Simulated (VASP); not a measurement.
Write the native input for VASP 6.6.1 that does the following.

```yaml
Task: single point
Functional: PBE
Potentials_or_basis: VASP PAW PBE potentials, release 64 (Si, Mo_sv)
Cutoff: 400 eV
k_mesh: 3 × 3 × 3
Occupations: fermi-dirac, width 0.05 eV
Spin: no spin polarisation
Dipole_correction: no
Further_INCAR_settings: ALGO = Normal; EDIFF = 1e-06; NBANDS = 53
```

The structure of SiMo6 lies in POSCAR:

```
SiMo6
1.0
    4.8456390000      0.0000000000      0.0000000000
    0.0000000000      4.8456390000      0.0000000000
    0.0000000000      0.0000000000      4.8456390000
Si Mo
1 6
Direct
   -0.1682207445     -0.1630350507     -0.1651755321
    0.3314877563     -0.1635986503      0.5819616360
    0.3313106899      0.8364120810      0.0871596089
    0.8312280382      0.0892986456      0.3343565214
    0.5789155981      0.3366732437     -0.1657393380
    0.0841129519      0.3364963837      0.8342732506
   -0.1687843440      0.5841006728      0.3345331751
```

One way to write it, as run:

INCAR

```
SYSTEM = SiMo6
  ALGO = Normal
  EDIFF = 1E-6
  ENCUT = 400
  GGA = PE
  GGA_COMPAT = .False.
  ISIF = 2
  ISMEAR = -1
  LASPH = .True.
  LCHARG = .True.
  LELF = .True.
  LREAL = .False.
  LVHAR = .True.
  LWAVE = .False.
  NBANDS = 53
  NELM = 120
  PREC = Accurate
  SIGMA = 0.05
```

KPOINTS

```
k-points
0
Gamma
  3 3 3
  0 0 0
```

Potentials or basis: VASP PAW PBE potentials, release 64 (Si, Mo_sv).

Run with:

```sh
$ cat potpaw_PBE.64/Si/POTCAR potpaw_PBE.64/Mo_sv/POTCAR > POTCAR
$ mpirun -np 1 vasp_std > vasp.out
```

It gave:

| Property | Result |
| --- | --- |
| Pressure | -0.3 GPa |
| Largest force | 0.034 eV/Å |
| Band gap on the k mesh | zero (bands 44 and 45 overlap by 0.34 eV) |

Caveat: the k points lie up to 0.43 Å⁻¹ apart.

It took 25 s on 1 thread of Intel(R) Xeon(R) Processor (Emerald Rapids) (shared host), peak memory 0.18 GiB.
